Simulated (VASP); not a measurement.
**RaF2 under changes of volume**

One of the cells (21.950 Å³/atom); the others are scaled copies at fixed shape and fractional positions:

```
CELL_PARAMETERS angstrom
0.00000 3.20509 3.20509
3.20509 0.00000 3.20509
3.20509 3.20509 0.00000
ATOMIC_POSITIONS crystal
Ra 0.00000 0.00000 0.00000
F 0.75000 0.75000 0.75000
F 0.25000 0.25000 0.25000
```

* Program: VASP 6.6.1
* Functional: PBE
* Potentials or basis: VASP PAW PBE potentials, release 64 (Ra_sv, F)
* Cutoff: 520 eV
* k mesh: 7 × 7 × 7
* Occupations: fermi-dirac, width 0.05 eV
* Spin: no spin polarisation

```tsv
volume (Å³/atom)	energy over the lowest point (meV/atom)	pressure (GPa)	gap on the mesh (eV)
20.659	?	?	?
21.089	11.94	3.0	6.15
21.950	1.06	0.7	6.00
22.380	0.00	-0.3	5.93
22.810	1.43	-1.2	5.86
```

Task: What does the run at 20.659 Å³/atom give?

Result: Energy over the lowest point 22.49 meV/atom; pressure 4.4 GPa; gap on the mesh 6.22 eV.

Worked out: A Birch-Murnaghan fit of order 2 (a polynomial in V^(-2/3)) to the other rows has its minimum at 22.34 Å³/atom with B0 = V·E''(V) = 50 GPa. It gives 22.31 meV/atom at 20.659 Å³/atom, against the run's 22.49, and -dE/dV = 4.5 GPa, against 4.4. A straight line through the other rows of the gap, of slope -3.7 eV per unit of ln V, extrapolates to 6.23 eV, against the run's 6.22.

Energies are extrapolated to zero smearing.

Caveats: spin-orbit coupling is left out, which moves the levels of the heavy elements; an odd mesh through Γ misses points on the zone boundary, where band edges can lie; the cell stands under pressure (at least some runs).

Cost: 5 timed runs behind this (PBE equation of state; inputs of 3 atoms) took 36 to 46 s of wall time each (median 37 s), on one MPI rank of Intel Xeon Platinum 8488C (Sapphire Rapids). Launch command: `mpirun -np 1 vasp_std > vasp.out`. The hosts were shared with other jobs, which can slow a run.
